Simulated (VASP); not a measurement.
Crystal: Ga2SnTe2.

```
Ga Sn Te
1.0
     4.61558    0.00000    0.00000
     0.00000    4.61558    0.00000
     0.00000    0.00000    6.10202
Ga Sn Te
2 1 2
Direct
  0.50000 0.50000 0.72471
  0.50000 0.50000 0.27529
  0.00000 0.00000 0.00000
  0.50000 0.00000 0.50000
  0.00000 0.50000 0.50000
```

The cell was generated, and may not be a known phase.

```yaml
Program: VASP 6.6.1
Task: relaxation of cell and atoms
Functional: PBE
Potentials_or_basis: VASP PAW PBE potentials, release 64 (Ga_d, Sn_d, Te)
Cutoff: 600 eV
k_mesh: 4 × 4 × 4
Occupations: gaussian, width 0.1 eV
Spin: no spin polarisation
```

At the start: pressure 10.6 GPa; volume 26.00 Å³/atom.

Where does the relaxation end?

Over 23 steps the energy falls by 513.1 meV/atom and the volume is 28.76 Å³/atom (+10.6 %); space group P4/mmm (No. 123, to 0.1 Å) before and after.

Step by step:
```tsv
step	energy change (eV)	largest force (eV/Å)	pressure (GPa)	volume (Å³)
1	0.0000	3.1908	10.56	129.99
2	-1.3948	0.6431	-2.38	164.71
3	-1.3979	0.7636	-1.90	162.11
4	-1.7360	0.5824	-1.94	156.77
5	-1.9878	3.4123	0.90	139.12
6	-2.0961	0.1028	-1.30	149.11
7	-2.1441	1.7845	-0.13	142.45
8	-2.1661	0.8516	-0.68	145.37
9	-2.3096	0.5821	0.51	140.55
10	-1.8913	3.7234	8.89	125.85
11	-2.3633	0.6265	1.21	138.12
12	-2.4061	0.6920	3.89	132.02
13	-2.4293	0.0410	2.39	134.78
14	-2.4316	0.1030	2.70	134.17
15	-2.4688	0.4900	2.87	134.53
16	-2.4723	0.7138	2.98	134.69
17	-2.5243	0.4243	1.94	137.46
18	-2.5568	0.3760	-0.45	145.69
19	-2.5638	0.1614	0.11	143.38
20	-2.5639	0.1343	0.21	143.11
21	-2.5649	0.0647	0.11	143.42
22	-2.5650	0.0784	-0.06	144.09
23	-2.5653	0.0148	0.02	143.79
```

Final structure:
```
Ga Sn Te
1.0
     5.46302    0.00000    0.00000
     0.00000    5.46302    0.00000
     0.00000    0.00000    4.81791
Ga Sn Te
2 1 2
Direct
  0.50000 0.50000 0.75156
  0.50000 0.50000 0.24844
  0.00000 0.00000 0.00000
  0.50000 0.00000 0.50000
  0.00000 0.50000 0.50000
```

Caveat: a cell axis changed by over 15 % at a fixed basis, so the end point is rough.

Timing: the PBE cell relaxation behind this (5 atoms in its input) took 20 min of wall time on one MPI rank of Intel Xeon Platinum 8488C (Sapphire Rapids). Command: `mpirun -np 1 vasp_std > vasp.out`. The host was shared with other jobs, which can slow a run.
